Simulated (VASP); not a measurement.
A run of VASP 6.6.1 is set up as follows.

Contents of INCAR:

```
SYSTEM = O
PREC     = Accurate       ! precision mode
ENCUT    = 600            ! plane-wave cutoff, eV
EDIFF    = 1E-6           ! SCF threshold, eV
ISMEAR   = 0              ! smearing method
SIGMA    = 0.3            ! smearing width, eV
LREAL    = .False.        ! projectors in reciprocal space
LASPH    = .True.         ! aspherical terms in the spheres
NELM     = 120            ! most SCF steps
ALGO     = Normal         ! electronic algorithm
ISIF     = 2              ! what is computed and relaxed
LWAVE    = .False.        ! write WAVECAR
LCHARG   = .False.        ! write CHGCAR
GGA      = CA             ! functional
NBANDS   = 13             ! bands
GGA_COMPAT= .False.
```

Contents of KPOINTS:

```
regular mesh
0
Gamma
  7 7 7
  0 0 0
```

Contents of POSCAR:

```
O
1.0
    1.4973312000      0.8644845700      6.9815443900
   -1.4973312000      0.8644845700      6.9815443900
    0.0000000000     -1.7289691400      6.9815443900
O
2
Direct
    0.6204670000      0.6204670000      0.6204670000
    0.3795330000      0.3795330000      0.3795330000
```

Potentials or basis: VASP PAW LDA potentials, release 64 (O).

Launch:

```sh
$ cat potpaw_LDA.64/O/POTCAR > POTCAR
$ mpirun -np 1 vasp_std > vasp.out
```

(1) Predict the band gap on the k mesh.

(2) What does it give for the largest force?

(3) What does it give for the pressure?

Answers

(1) zero (bands 6 and 7 overlap by 0.10 eV).

(2) 2.240 eV/Å.

(3) -11.5 GPa.

Caveat: the cell stands under tension; so wide a smearing shifts energies and pressures; the nearest neighbours stand farther apart than a usual bond; forces of over 1 eV/Å act on the atoms, so gaps and moduli don't describe the material at rest.

Run time: the LDA single point behind this (2 atoms in its input) took 2.5 min (wall time) on one MPI rank of Intel Xeon 8481C. The host was shared with other jobs.
